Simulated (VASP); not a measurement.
Runs of VASP 6.6.1 on CaF2. It takes space group Fm-3m (No. 225, cubic). Conventional cell: a = 5.439 Å, b = 5.439 Å, c = 5.439 Å, α = 90.00°, β = 90.00°, γ = 90.00°. Ca (site symmetry m-3m) has 8 F at 2.36 Å within 3.1 Å. F (site symmetry -43m) has 4 Ca at 2.36 Å and 6 F at 2.72 Å within 3.1 Å. 

```tsv
level	potentials or basis	k mesh	cutoff (eV)	grid for exact exchange (PRECFOCK)	share of exact exchange	screening parameter	gap on the mesh (eV)	pressure (GPa)
LDA	VASP PAW LDA potentials, release 64 (Ca_sv, F)	4 × 4 × 4	600	-	-	-	(b)	-5.2
PBE	VASP PAW PBE potentials, release 64 (Ca_sv, F)	6 × 6 × 6	600	-	-	-	7.36	3.6
r2SCAN	VASP PAW PBE potentials, release 64 (Ca_sv, F)	4 × 4 × 4	660	-	-	-	8.03	0.4
HSE06	VASP PAW PBE potentials, release 64 (Ca_sv, F)	4 × 4 × 4	520	Normal	0.25	0.2079 1/Å	(a)	1.8
PBE	VASP PAW PBE potentials, release 64 (Ca_sv, F)	4 × 4 × 4	600	-	-	-	7.36	3.6
```

Alike in all rows: task single point; no spin polarisation; cell as given; smearing gaussian 0.01 eV.

Problem. Fill in the values left out.

Solution. (a) 9.42; (b) 6.98.

Caveats: some runs use coarse meshes; the PAW data sets were made with another functional, which shifts forces and pressure a little (at least some runs); the cell stands under pressure (at least some runs).

A k mesh can miss the band edges.

Wall time of the runs with 3 atoms in the input: LDA single point, 4.9 s; PBE single point (2 runs), 5.6 to 7.9 s each; r2SCAN single point, 22 s; HSE06 single point, 6.5 min. They ran on one MPI rank of Intel Xeon Platinum 8488C (Sapphire Rapids). Launch command: `mpirun -np 1 vasp_std > vasp.out`. The times give a sense of scale, and aren't a controlled comparison. The hosts were shared with other jobs, which can slow a run.
